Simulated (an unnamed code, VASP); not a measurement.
**One calculation of MgS, two programs**

```xyz
4
Lattice="3.6978 0.0000 0.0000 0.0000 3.6978 0.0000 0.0000 0.0000 5.2295" Properties=species:S:1:pos:R:3 pbc="T T T"
Mg    0.0000    0.0000    0.0000
Mg    1.8489    1.8489    2.6148
S     1.8489    1.8489    0.0000
S     0.0000    0.0000    2.6148
```

Alike in both runs: task single point; functional PBE; k mesh 6 × 6 × 4; occupations gaussian, width 0.1 eV; no spin polarisation.

```csv
,VASP,unnamed code
version,VASP 6.6.1,unnamed code
potentials or method,"VASP PAW PBE potentials, release 64 (Mg, S)","scalar-relativistic, plane waves, PAW"
plane-wave cutoff (eV),600,420
valence electrons in the cell,16,32
```

VASP gave:

```
gap on the k mesh at the Fermi level (eV) : 2.74
least direct gap on the mesh (eV)         : 2.74
pressure (GPa)                            : -0.3
```

Question: Estimate the unnamed code's values.

Answer: gap on the k mesh at the Fermi level (eV): 2.76; least direct gap on the mesh (eV): 2.76; pressure (GPa): 0.0.

With one functional, cell and mesh, what is left measures potentials, basis and numerics. VASP's potentials hold 16 valence electrons a cell and the unnamed code's 32, so a difference there can come from the potentials and not from the codes.

Time and hardware:

- unnamed code: 0.45 s of wall time on 4 threads of an Intel Xeon 6975P-C (Granite Rapids), started by `dft run input.yaml --threads 4 --pin off --max-ram 10240MiB --backend cpu --events-out ev --progress --plain --runs-dir out`.

Each time is that of a single run on a shared host, so it is rough. A run may also have computed things that aren't shown. The unnamed code was a development build. These times show the scale of the cost.
